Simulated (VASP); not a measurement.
# BeS (P1) in VASP: single point with PBE

Aim: the single point of BeS with PBE.

Everything below comes from runs of VASP 6.6.1. Logs are shortened: lines on timing, memory, paths and dates and some standing lists are left out, and cuts for length are marked.

**1. The cell of the first run**

The typed cell holds 16 atoms: a = 6.885 Å, b = 6.885 Å, c = 6.885 Å, α = 60.00°, β = 60.00°, γ = 60.00°.

**2. Single point, PBE**

The input, INCAR:

```
SYSTEM = BeS
PREC = Accurate
ENCUT = 520
EDIFF = 1E-6
ISMEAR = -1
SIGMA = 0.026
LREAL = Auto
LASPH = .True.
NELM = 100
ALGO = Normal
ISIF = 2
LWAVE = .False.
LCHARG = .False.
GGA = PE
NBANDS = 46
```

The input, KPOINTS:

```
Automatic mesh
0
Gamma
  2 2 2
  0 0 0
```

The input, POSCAR:

```
BeS
1.0
    0.0000000000      4.8686124607      4.8686124607
    4.8686124607      0.0000000000      4.8686124607
    4.8686124607      4.8686124607      0.0000000000
Be S
8 8
Direct
   -0.0055471657      0.0109493209     -0.0084270417
    0.0007798937      0.0016333196      0.5149647914
   -0.0166658367      0.5026630318     -0.0026314479
   -0.0044148102      0.5027319426      0.5060240510
    0.5020700497     -0.0081443122      0.0015596846
    0.5079113443     -0.0088227396      0.5005505202
    0.4858575249      0.5075963675      0.0105670764
    0.4952751979      0.5122564222      0.4968604545
    0.1212718212      0.1214119022      0.1267468925
    0.1359559844      0.1198228458      0.6202052483
    0.1247398525      0.6333276729      0.1201921502
    0.1225094428      0.6217097837      0.6212225813
    0.6237407525      0.1262528092      0.1228892225
    0.6250025083      0.1235912706      0.6264294036
    0.6209786719      0.6282918439      0.1293244236
    0.6312427873      0.6207921712      0.6272541766
```

Potentials or basis: VASP PAW PBE potentials, release 64 (Be, S).

On the command line:

```
cat potpaw_PBE.64/Be/POTCAR potpaw_PBE.64/S/POTCAR > POTCAR
mpirun -np 1 vasp_std > vasp.out
```

OUTCAR:

```text
SYSTEM = BeS
   PREC = Accurate
   ENCUT = 520
   EDIFF = 1E-6
   ISMEAR = -1
   LREAL = Auto
   LASPH = .True.
   NELM = 100
   ISIF = 2
   GGA = PE

 ion  position               nearest neighbor table
   1  0.994  0.011  0.992-  13 2.08  10 2.09   9 2.10  11 2.12
   2  0.001  0.002  0.515-  10 2.02  14 2.12  12 2.14   9 2.19
   3  0.983  0.503  0.997-  15 2.04  12 2.12   9 2.14  11 2.22
   4  0.996  0.503  0.506-  12 2.03  16 2.05  10 2.15  11 2.17
   5  0.502  0.992  0.002-  15 2.04  14 2.11  13 2.12   9 2.14
   6  0.508  0.991  0.501-  16 2.08  10 2.09  14 2.11  13 2.12
[... 8 lines left out ...]
  15  0.621  0.628  0.129-   3 2.04   5 2.04   8 2.07   7 2.11
  16  0.631  0.621  0.627-   4 2.05   6 2.08   8 2.11   7 2.16

  LATTYP: Found a face centered cubic cell.
 ALAT       =     9.7372249214

  Lattice vectors:

 A1 = (   0.0000000000,   4.8686124607,   4.8686124607)
 A2 = (   4.8686124607,   0.0000000000,   4.8686124607)
 A3 = (   4.8686124607,   4.8686124607,   0.0000000000)

Analysis of symmetry for initial positions (statically):
=====================================================================
 Subroutine PRICEL returns:
 Original cell was already a primitive cell.

 Routine SETGRP: Setting up the symmetry group for a
 face centered cubic supercell.

 Subroutine GETGRP returns: Found  1 space group operations
 (whereof  1 operations were pure point group operations)
 out of a pool of 48 trial point group operations.

The static configuration has the point symmetry C_1 .

Analysis of symmetry for dynamics (positions and initial velocities):
=====================================================================
 Subroutine PRICEL returns:
 Original cell was already a primitive cell.

 Routine SETGRP: Setting up the symmetry group for a
 face centered cubic supercell.

 Subroutine GETGRP returns: Found  1 space group operations
 (whereof  1 operations were pure point group operations)
 out of a pool of 48 trial point group operations.

The dynamic configuration has the point symmetry C_1 .

 Subroutine INISYM returns: Found  1 space group operations
 (whereof  1 operations are pure point group operations),
 and found     1 'primitive' translations

----------------------------------------------------------------------------------------

                                     Primitive cell

  volume of cell :     230.8052

  direct lattice vectors                    reciprocal lattice vectors
     0.000000000  4.868612461  4.868612461    -0.102698665  0.102698665  0.102698665
     4.868612461  0.000000000  4.868612461     0.102698665 -0.102698665  0.102698665
     4.868612461  4.868612461  0.000000000     0.102698665  0.102698665 -0.102698665

  length of vectors
     6.885257772  6.885257772  6.885257772     0.177879306  0.177879306  0.177879306

  position of ions in fractional coordinates (direct lattice)
     0.994452834  0.010949321  0.991572958
     0.000779894  0.001633320  0.514964791
     0.983334163  0.502663032  0.997368552
     0.995585190  0.502731943  0.506024051
     0.502070050  0.991855688  0.001559685
     0.507911344  0.991177260  0.500550520
[... 8 lines left out ...]
     0.620978672  0.628291844  0.129324424
     0.631242787  0.620792171  0.627254177

  ion indices of the primitive-cell ions
   primitive index   ion index
                 1           1
                 2           2
                 3           3
                 4           4
                 5           5
                 6           6
[... 8 lines left out ...]
                15          15
                16          16

----------------------------------------------------------------------------------------

 KPOINTS: Automatic mesh

Automatic generation of k-mesh.
 Grid dimensions read from file:
 generate k-points for:    2    2    2

 Generating k-lattice:

  Cartesian coordinates                     Fractional coordinates (reciprocal lattice)
    -0.051349332  0.051349332  0.051349332     0.500000000  0.000000000  0.000000000
     0.051349332 -0.051349332  0.051349332     0.000000000  0.500000000  0.000000000
     0.051349332  0.051349332 -0.051349332     0.000000000  0.000000000  0.500000000

  Length of vectors
     0.088939653  0.088939653  0.088939653

  Shift w.r.t. Gamma in fractional coordinates (k-lattice)
     0.000000000  0.000000000  0.000000000

 Subroutine IBZKPT returns following result:
 ===========================================

 Found      8 irreducible k-points:

 Following reciprocal coordinates:
            Coordinates               Weight
  0.000000  0.000000  0.000000      1.000000
  0.500000  0.000000  0.000000      1.000000
  0.000000  0.500000  0.000000      1.000000
  0.000000  0.000000  0.500000      1.000000
  0.500000  0.500000  0.500000      1.000000
  0.500000  0.500000  0.000000      1.000000
  0.000000  0.500000  0.500000      1.000000
  0.500000  0.000000  0.500000      1.000000
   k-points           NKPTS =      8   k-points in BZ     NKDIM =      8   number of bands    NBANDS=     46
   number of dos      NEDOS =    301   number of ions     NIONS =     16
   total plane-waves  NPLWV = 157464
   dimension x,y,z NGX =    54 NGY =   54 NGZ =   54
   dimension x,y,z NGXF=   108 NGYF=  108 NGZF=  108
   ions per type =               8   8
   NGX,Y,Z   is equivalent  to a cutoff of  13.04, 13.04, 13.04 a.u.
   NGXF,Y,Z  is equivalent  to a cutoff of  26.08, 26.08, 26.08 a.u.
 SYSTEM =  BeS
   PREC   = accura    normal or accurate (medium, high low for compatibility)
   ISTART =      0    job   : 0-new  1-cont  2-samecut
   ICHARG =      2    charge: 1-file 2-atom 10-const
   ISPIN  =      1    spin polarized calculation?
   LNONCOLLINEAR =      F non collinear calculations
   LSORBIT =      F    spin-orbit coupling
   LASPH  =      T    aspherical Exc in radial PAW
   ENCUT  =  520.0 eV  38.22 Ry    6.18 a.u.  12.80 12.80 12.80*2*pi/ulx,y,z
   NELM   =    100;   NELMIN=  2; NELMDL= -5     # of ELM steps
   EDIFF  = 0.1E-05   stopping-criterion for ELM
   LREAL  =      T    real-space projection
   EDIFFG = 0.1E-04   stopping-criterion for IOM
   NSW    =      0    number of steps for IOM
   IBRION =     -1    ionic relax: 0-MD 1-quasi-New 2-CG
   NFREE  =      0    steps in history (QN), initial steepest desc. (CG)
   ISIF   =      2    stress and relaxation
   ISYM   =      2    0-nonsym 1-usesym 2-fastsym
   POTIM  = 0.5000    time-step for ionic-motion
   TEBEG  =    0.0;   TEEND  =   0.0 temperature during run
   PSTRESS=    0.0 pullay stress
   NELECT =      64.0000    total number of electrons
   NUPDOWN=      -1.0000    fix difference up-down
   EMIN   =  10.00;   EMAX   =-10.00  energy-range for DOS
   EFERMI =   0.00;   METHOD = LEGACY
   ISMEAR =    -1;   SIGMA  =   0.03  broadening in eV -4-tet -1-fermi 0-gaus
   EFERMI_NEDOS =   21; number of points for ismear=-14 and -15
   IALGO  =     38    algorithm
   IMIX   =      4    mixing-type and parameters
     AMIX     =   0.40;   BMIX     =  1.00
     AMIX_MAG =   1.60;   BMIX_MAG =  1.00
  volume/ion in A,a.u.               =      14.43        97.35
  Fermi-wavevector in a.u.,A,eV,Ry     =   1.067545  2.017368 15.505918  1.139653
  Thomas-Fermi vector in A             =   2.203165
   LORBIT       =      0    0 simple, 1 ext, 2 COOP (PROOUT), +10 PAW based schemes
   GGA     = PE    functional components
   LHFCALC =     F    Hartree Fock is set to
   AEXX    =    0.0000 exact exchange contribution
   IVDW    =     0    specifies the selected vdW correction
   LEPSILON=     F    determine dielectric tensor
   LRPA    =     F    only Hartree local field effects (RPA)
 non-spin polarized calculation
  energy-cutoff  :      520.00
  volume of cell :      230.81
 maximum number of plane-waves:      6230
 NGX is ok and might be reduce to    54
   NGX = 25   NGY = 25   NGZ = 25

 number of electron      64.0000000 magnetization

 Free energy of the ion-electron system (eV)
  ---------------------------------------------------
  ext. energy  EPLUGINS =         0.00000000
  ---------------------------------------------------
  free energy    TOTEN  =       -79.41444038 eV

  energy without entropy =      -79.41444038  energy(sigma->0) =      -79.41444038

 E-fermi :   4.7964     XC(G=0):  -9.6737

 val. band max:        4.2017827325   @ k =   0.0000   0.0000   0.0000
 cond. band min:       6.9739383774   @ k =   0.0000   0.0000   0.0000
 fundamental gap:      2.7721556449
 Fermi energy:         4.7964368982

 k-point     1 :       0.0000    0.0000    0.0000
  band No.  band energies     occupation
      1      -9.5632      2.00000
      2      -8.2168      2.00000
      3      -7.9860      2.00000
      4      -7.9255      2.00000
      5      -7.7895      2.00000
      6      -7.5692      2.00000
[... 36 lines left out ...]
     43       9.7060      0.00000
     44       9.7366      0.00000

 k-point     2 :       0.5000    0.0000    0.0000
  band No.  band energies     occupation
      1      -8.9729      2.00000
      2      -8.8643      2.00000
      3      -7.9863      2.00000
      4      -7.8433      2.00000
      5      -7.7490      2.00000
      6      -7.6462      2.00000
[... 36 lines left out ...]
     43      10.6865      0.00000
     44      10.8234      0.00000

 k-point     3 :       0.0000    0.5000    0.0000
  band No.  band energies     occupation
      1      -9.0081      2.00000
      2      -8.8157      2.00000
      3      -7.9942      2.00000
      4      -7.8452      2.00000
      5      -7.7771      2.00000
      6      -7.6182      2.00000
[... 224 lines left out ...]
     43      11.6668      0.00000
     44      11.8241      0.00000

 k-point     8 :       0.5000    0.0000    0.5000
  band No.  band energies     occupation
      1      -8.8187      2.00000
      2      -8.5839      2.00000
      3      -8.2834      2.00000
      4      -8.0616      2.00000
      5      -7.9660      2.00000
      6      -7.8808      2.00000
[... 36 lines left out ...]
     43      11.7788      0.00000
     44      11.8031      0.00000
 [bands above 44 left out]

------------------------ aborting loop because EDIFF is reached ----------------------------------------

  FORCE on cell =-STRESS in cart. coord.  units (eV):
  Direction    XX          YY          ZZ          XY          YZ          ZX
  --------------------------------------------------------------------------------------
  -------------------------------------------------------------------------------------
  Total        1.8736771      1.8518758      1.9907775     -0.2285683      1.1051862     -0.1993290
  in kB       13.0064784     12.8551403     13.8193526     -1.5866497      7.6718556     -1.3836797
  external PRESSURE =      13.2269905 kB  Pullay stress =       0.0000000 kB

 VOLUME and BASIS-vectors are now :
 -----------------------------------------------------------------------------
  energy-cutoff  :      520.00
  volume of cell :      230.81
      direct lattice vectors                 reciprocal lattice vectors
     0.000000000  4.868612461  4.868612461    -0.102698665  0.102698665  0.102698665
     4.868612461  0.000000000  4.868612461     0.102698665 -0.102698665  0.102698665
     4.868612461  4.868612461  0.000000000     0.102698665  0.102698665 -0.102698665

 POSITION                                       TOTAL-FORCE (eV/Angst)
 -----------------------------------------------------------------------------------
      4.88089      9.66919      4.89491        -0.042966      0.469345     -0.147571
      2.51512      2.51096      0.01175        -0.753984     -0.808019     -0.340725
      7.30307      9.64327      7.23474        -0.280923      0.943477      0.544512
      4.91124      7.31075      7.29473        -0.820064     -0.240230      0.158833
      4.83655      2.45198      7.27335         0.522990     -0.523326      0.323015
      7.26264      4.90981      7.29848         0.019049     -0.035965      0.334830
[... 8 lines left out ...]
      3.68854      3.65294      6.08221        -0.197133     -0.146623     -0.296712
      6.07625      6.12713      6.09567         0.284955     -0.235624     -0.422531
 -----------------------------------------------------------------------------------
    total drift:                               -0.001228      0.000588      0.002910

  FREE ENERGIE OF THE ION-ELECTRON SYSTEM (eV)
  ---------------------------------------------------
  free  energy   TOTEN  =       -79.4144403838 eV

  energy  without entropy=      -79.4144403838  energy(sigma->0) =      -79.41444038
```

Wall time 3 min (1 thread of AMD EPYC 7R43 (Zen 3), shared host); peak memory 0.35 GiB.

Results:

| Property | Result |
| --- | --- |
| Free energy | -79.4144 eV |
| Pressure | 1.3 GPa |
| Largest force | 1.156 eV/Å |
| Band gap on the k mesh | 2.77 eV |

Forces in eV/Å, atoms in the order of the input:
```
Be  -0.043  0.469 -0.148
Be  -0.754 -0.808 -0.341
Be  -0.281  0.943  0.545
Be  -0.820 -0.240  0.159
Be   0.523 -0.523  0.323
Be   0.019 -0.036  0.335
Be  -0.615  0.125  0.120
Be  -0.167  0.553 -0.471
S    0.370  0.065  0.259
S    0.567 -0.071  0.207
S    0.080 -0.379 -0.786
S    0.693  0.388  0.352
S    0.182 -0.095 -0.055
S    0.157 -0.010  0.220
S   -0.197 -0.147 -0.297
S    0.285 -0.236 -0.423
```

Caveat: the k points lie up to 0.56 Å⁻¹ apart; forces of over 1 eV/Å act on the atoms, so gaps and moduli don't describe the material at rest. A hybrid or GW would open this gap; PBE tends to underestimate it.
